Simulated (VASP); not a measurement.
Set up this calculation in VASP 6.6.1, as the native input.

| Item | Value |
| --- | --- |
| Task | single point |
| Functional | PBE |
| Potentials or basis | VASP PAW PBE potentials, release 64 (Al) |
| Cutoff | 400 eV |
| k mesh | 9 × 9 × 1 |
| Occupations | methfessel-paxton, width 0.1 eV |
| Spin | no spin polarisation |
| Dipole correction | yes |
| Further INCAR settings | ALGO = Normal; EDIFF = 1e-06; NBANDS = 30; NELMDL = -8 |

The structure of Al lies in POSCAR:

```
Al
1.0
    2.5288423430      4.3800834033      0.0000000000
   -5.0576846861      0.0000000000      0.0000000000
    0.0000000000      0.0000000000     28.3734606746
Al
12
Direct
    0.3328889931      0.3487462064      0.5450510677
    0.6663553350      0.0154469314      0.5450505653
    0.9996539032      0.6822064680      0.5450515287
    0.6663054140      0.3488300099      0.6249354122
    0.9996380982      0.0154947791      0.6249466983
    0.3329652913      0.6821600092      0.6249455443
    0.9996152322      0.3488726280      0.7031905434
    0.3330459096      0.0155121687      0.7031910243
    0.6662465751      0.6820876353      0.7031910667
    0.3329303958      0.3488299970      0.7830693185
    0.6663339163      0.0155172384      0.7830680734
    0.9996448271      0.6822310597      0.7830702952
```

These files were run (other wordings do the same):

INCAR

```
SYSTEM = Al
ALGO = Normal ; DIPOL = 0.5 0.5 0.664
EDIFF = 1E-6 ; ENCUT = 400
GGA = PE ; GGA_COMPAT = .FALSE.
IDIPOL = 3 ; ISIF = 2
ISMEAR = 1 ; LASPH = .TRUE.
LCHARG = .TRUE. ; LDIPOL = .TRUE.
LELF = .TRUE. ; LREAL = .FALSE.
LVACPOTAV = .TRUE. ; LVHAR = .TRUE.
LWAVE = .FALSE. ; NBANDS = 30
NELM = 120 ; NELMDL = -8
PREC = Accurate ; SIGMA = 0.1
```

KPOINTS

```
k-points
0
G
  9 9 1
  0 0 0
```

Potentials or basis: VASP PAW PBE potentials, release 64 (Al).

Run with:

```bash
$ cat potpaw_PBE.64/Al/POTCAR > POTCAR
$ mpirun -np 1 vasp_std > vasp.out
```

It gave:

```yaml
Largest_force: 0.014 eV/Å
Band_gap_on_the_k_mesh: zero (bands 18 and 19 overlap by 1.87 eV)
```

Run time: 17 min on 1 thread of Intel(R) Xeon(R) Platinum 8375C CPU @ 2.90GHz (Ice Lake), with other jobs on the host, peak memory 0.74 GiB.
